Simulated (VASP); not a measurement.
Input of a VASP 6.6.1 run:

INCAR

```
PREC = Accurate
ENCUT = 600
EDIFF = 1E-6
ISMEAR = 0
SIGMA = 0.1
LREAL = False
LASPH = True
NELM = 120
ALGO = Normal
ISIF = 2
LWAVE = False
LCHARG = False
GGA = PE
NBANDS = 18
GGA_COMPAT = False
```

The input KPOINTS:

```
Automatic mesh
0
Gamma
  6 6 4
```

Contents of POSCAR:

```
MgSnN
1.0
    3.5505822690      0.0000000023      0.0000000000
   -1.7752911365      3.0748944420      0.0000000000
    0.0000000000      0.0000000000      4.8282787049
Mg Sn N
1 1 1
Direct
    0.0000000000      0.0000000000      0.5000000000
    0.6666666667      0.3333333333      0.0000000000
    0.6666666667      0.3333333333      0.5000000000
```

Potentials or basis: VASP PAW PBE potentials, release 64 (Mg, Sn_d, N).

Run with:

```sh
$ cat potpaw_PBE.64/Mg/POTCAR potpaw_PBE.64/Sn_d/POTCAR potpaw_PBE.64/N/POTCAR > POTCAR
$ mpirun -np 1 vasp_std > vasp.out
```

Task: What does it give for the pressure?

Result: -0.2 GPa.

Task: Predict the band gap on the k mesh.

Result: Zero (an odd number of electrons rules out a gap without spin polarisation).

Stress tensor (GPa, compression positive):
```
-0.35  0.00  0.00
 0.00 -0.35  0.00
 0.00  0.00  0.26
```

Caveat: spin-orbit coupling is left out, which moves the levels of the heavy elements.

The PBE single point behind this (3 atoms in its input) took 31 s on one MPI rank of Intel Xeon 8259CL. The host was shared with other jobs.
